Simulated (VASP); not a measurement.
BaAg2As2, 5 atoms in the cell. Symmetry: I4/mmm, No. 139, tetragonal system. Conventional cell: a = 4.573 Å, b = 4.573 Å, c = 11.259 Å, α = 90.00°, β = 90.00°, γ = 90.00°. Within 4.6 Å of Ba (site symmetry 4/mmm) lie 10 As at 3.49 to 4.33 Å and 8 Ag at 3.63 Å and 4 Ba at 4.57 Å. Within 3.7 Å of Ag (site symmetry -4m2) lie 4 As at 2.74 Å and 4 Ag at 3.23 Å and 4 Ba at 3.63 Å. As (site symmetry 4mm) has 1 As at 2.60 Å and 4 Ag at 2.74 Å and 4 Ba at 3.49 Å within 3.5 Å. 

```yaml
Program: VASP 6.6.1
Task: single point
Functional: PBE
Potentials_or_basis: VASP PAW PBE potentials, release 64 (Ba_sv, Ag_sv_GW, As_d)
Cutoff: 630 eV
k_mesh: 8 × 8 × 8
Occupations: fermi-dirac, width 0.02 eV
Spin: no spin polarisation
Dipole_correction: no
Further_INCAR_settings: ALGO = Normal; EDIFF = 1e-06; NBANDS = 47
```

Potentials or basis: VASP PAW PBE potentials, release 64 (Ba_sv, Ag_sv_GW, As_d).

Launch:

```console
$ cat potpaw_PBE.64/Ba_sv/POTCAR potpaw_PBE.64/Ag_sv_GW/POTCAR potpaw_PBE.64/As_d/POTCAR > POTCAR
$ mpirun -np 1 vasp_std > vasp.out
```

Hardware: 1 thread of Intel(R) Xeon(R) Platinum 8259CL CPU @ 2.50GHz (Skylake/Cascade Lake), with other jobs on the host.

Question: Estimate the wall time of this run.

Answer: Wall time 17 min on 1 thread of Intel(R) Xeon(R) Platinum 8259CL CPU @ 2.50GHz (Skylake/Cascade Lake), with other jobs on the host, peak memory 0.7 GiB. Counts: scf iterations 14, k points 59.
